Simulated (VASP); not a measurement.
Crystal: CaF2.

```
Ca F
1.0
     0.00000    2.73125    2.73125
     2.73125    0.00000    2.73125
     2.73125    2.73125    0.00000
Ca F
1 2
Direct
  0.00000 0.00000 0.00000
  0.25000 0.25000 0.25000
  0.75000 0.75000 0.75000
```

Base run:

| Quantity | Value |
| --- | --- |
| Program | VASP 6.6.1 |
| Functional | PBE |
| Potentials or basis | VASP PAW PBE potentials, release 64 (Ca_sv, F) |
| Cutoff | 600 eV |
| k mesh | 8 × 8 × 8 |
| Occupations | gaussian, width 0.05 eV |
| Spin | no spin polarisation |

Its results: band gap on the k mesh 7.28 eV (least direct gap 7.53 eV); pressure 2.4 GPa.

Q: The run is repeated on the same cell with these changes: functional from PBE to PBEsol. What comes out?

A: Band gap on the k mesh 7.09 eV (least direct gap 7.35 eV); pressure -1.7 GPa.

PBEsol binds more tightly than PBE, so the same cell stands under less pressure.

Caveats: the PAW data sets were made with another functional, which shifts forces and pressure a little (at least some runs).

A k mesh can miss the band edges.

Wall time of the runs with 3 atoms in the input: PBE single point, 16 s; PBEsol single point, 16 s. They ran on one MPI rank of Intel Xeon Platinum 8488C (Sapphire Rapids). Launch command: `mpirun -np 1 vasp_std > vasp.out`. This isn't a like-for-like benchmark. The hosts were shared, so the times are rough.
